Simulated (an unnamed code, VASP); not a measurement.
# One calculation of Al2Cu, two programs

File INCAR:

```
SYSTEM = Al2Cu
ALGO = Fast
EDIFF = 1E-6
ENCUT = 520
GGA = PS
ISIF = 2
ISMEAR = 0
LASPH = .TRUE.
LCHARG = .FALSE.
LREAL = .FALSE.
LWAVE = .FALSE.
NBANDS = 16
NELM = 80
PREC = Accurate
SIGMA = 0.15
```

The input KPOINTS:

```
k-points
0
G
  12 12 16
  0 0 0
```

The input POSCAR:

```
Al2Cu
1.0
    4.0841721988      0.0000000000     -0.0204208610
    0.0000000000      4.0841721988      0.0000000000
   -0.0142319737      0.0000000000      2.8463947459
Al Cu
2 1
Direct
    0.5000000000      0.0000000000      0.5000000000
    0.0000000000      0.5000000000      0.5000000000
    0.0000000000      0.0000000000      0.0000000000
```

Input for the unnamed code:

```yaml
crystal:
  lattice:
    - [4.0841721988, 0.0, -0.020420861]
    - [0.0, 4.0841721988, 0.0]
    - [-0.0142319737, 0.0, 2.8463947459]
  atoms:
    - { symbol: Al, position: [0.5, 0.0, 0.5] }
    - { symbol: Al, position: [0.0, 0.5, 0.5] }
    - { symbol: Cu, position: [0.0, 0.0, 0.0] }
basis:
  ecutwfc: 420
kpoints:
  mp_grid: { grid: [12, 12, 16] }
hamiltonian:
  xc: pbesol
scf:
  occupations: { method: gaussian, width: 0.15 }
output:
  forces: true
  stress: true
  eigenvalues: true
  write_density: true
  write_potential: true
  elf: true
  volumetric_format: npy
```

Change from the starting cell: strain -0.0100 x Voigt [0, 0, 0, 0, 1, 0], atoms carried along.

Alike in both runs: task single point; functional PBEsol; k mesh 12 × 12 × 16; occupations gaussian, width 0.15 eV; no spin polarisation.

```csv
,VASP,unnamed code
version,VASP 6.6.1,unnamed code
potentials or method,"VASP PAW PBE potentials, release 64 (Al, Cu)","scalar-relativistic, plane waves, PAW"
plane-wave cutoff (eV),520,420
valence electrons in the cell,17,25
```

|  | VASP | unnamed code | unnamed code less VASP |
| --- | --- | --- | --- |
| gap on the k mesh at the Fermi level (eV) | none | none | - |
| pressure (GPa) | 0.0 | 0.1 | +0.04 |
| traceless stress, the component that is largest in VASP (GPa) | 0.61 | 0.60 | -0.009 |

VASP's potentials were made for PBE, not for PBEsol. A gap of «none» marks a metal or a gap that the smearing closes. VASP's potentials hold 17 valence electrons a cell and the unnamed code's 25, so a difference there can come from the potentials and not from the codes.

Time and hardware:

- unnamed code: 40 s of wall time on 1 thread of an Arm Neoverse V2, started by `dft run input.yaml --threads 1 --pin off --max-ram 2560MiB --backend cpu --events-out ev --progress --plain --runs-dir out`.

Each run was timed once on a shared host, so it is rough. A time includes anything else that the run computed. The unnamed code was a development build. These times show the scale of the cost.
